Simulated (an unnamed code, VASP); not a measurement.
## Two plane-wave programs on Sr2SnO3

```
Sr Sn O
1.0
     3.23378   -3.23735    0.00000
     3.23378    3.23735    0.00000
     0.00000    0.00000    8.38920
Sr Sn O
2 1 3
Direct
  0.50000 0.50000 0.74962
  0.50000 0.50000 0.25038
  0.00000 0.00000 0.00000
  0.00000 0.50000 0.00000
  0.50000 0.00000 0.00000
  0.50000 0.50000 0.00000
```

Alike in both runs: functional PBE; k mesh 8 × 8 × 6; occupations gaussian, width 0.1 eV; no spin polarisation.

The unnamed code relaxed the structure, and its values are those at the end. VASP's run is a single point on that final structure, the one shown.

```csv
,VASP,unnamed code
version,VASP 6.6.1,unnamed code
potentials or method,"VASP PAW PBE potentials, release 64 (Sr_sv, Sn_d, O)","scalar-relativistic, plane waves, PAW"
plane-wave cutoff (eV),520,420
valence electrons in the cell,52,52
```

VASP gave:

| Property | Result |
| --- | --- |
| gap on the k mesh at the Fermi level (eV) | none |
| pressure (GPa) | 0.3 |
| rms of the force components (eV/Å) | 0.069 |

Which values does the unnamed code return?

gap on the k mesh at the Fermi level (eV): none; pressure (GPa): 0.0; rms of the force components (eV/Å): 0.000.

A gap of «none» marks a metal or a gap that the smearing closes. With one functional, cell and mesh, what is left measures potentials, basis and numerics.

Cost of the runs:

- unnamed code: 100 s of wall time on 1 thread of an Intel Xeon 6975P-C (Granite Rapids), started by `dft run input.yaml --threads 1 --pin off --max-ram 2560MiB --backend cpu --events-out ev --progress --plain --runs-dir out`.

Each run was timed once on a host shared with other jobs, which can slow it. The unnamed code's time covers its whole relaxation, of 7 steps. The unnamed code was a development build.
